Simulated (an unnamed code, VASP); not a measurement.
**KNbO2: VASP beside the unnamed code**

```xyz
4
Lattice="-1.6510 3.8492 4.6121 1.6510 -3.8492 4.6121 1.6510 3.8492 -4.6121" Properties=species:S:1:pos:R:3 pbc="T T T"
K     0.0000    0.0000    4.6121
Nb    0.0000    0.0000    0.0000
O     0.0000    1.8439    0.0000
O     0.0000    5.8544    0.0000
```

Alike in both runs: functional PBE; k mesh 6 × 6 × 6; occupations gaussian, width 0.1 eV; collinear spin.

The unnamed code relaxed the structure, and its values are those at the end. VASP's run is a single point on that final structure, the one shown.

```csv
,VASP,unnamed code
version,VASP 6.6.1,unnamed code
potentials or method,"VASP PAW PBE potentials, release 64 (K_sv, Nb_sv, O)","scalar-relativistic, plane waves, PAW"
plane-wave cutoff (eV),520,420
valence electrons in the cell,34,34
```

|  | VASP | unnamed code | unnamed code less VASP |
| --- | --- | --- | --- |
| gap on the k mesh at the Fermi level (eV) | none | none | - |
| pressure (GPa) | 0.1 | 0.1 | -0.04 |
| rms of the force components (eV/Å) | 0.004 | 0.006 | +0.0023 |
| net moment per atom (μB) | 0.25 | 0.25 | 0.000 |
| size of the moment on the site where the two differ most (μB) | 0.65 | 0.30 | -0.349 |

Site moments also hang on the region over which each program counts them. A gap of «none» marks a metal or a gap that the smearing closes. The functional is the same, so the differences come from potentials, cutoffs and numerics. The unnamed code's warnings: cell relax basis refresh, no starting moments.

How long it took:

- unnamed code: 240 s of wall time on 1 thread of an Intel Xeon 6975P-C (Granite Rapids), started by `dft run input.yaml --threads 1 --pin off --max-ram 2560MiB --backend cpu --events-out ev --progress --plain --runs-dir out`.

Each run was timed once on a host shared with other jobs, which can slow it. The unnamed code's time covers its whole relaxation, of 31 steps. The unnamed code was a development build. These times show the scale of the cost.
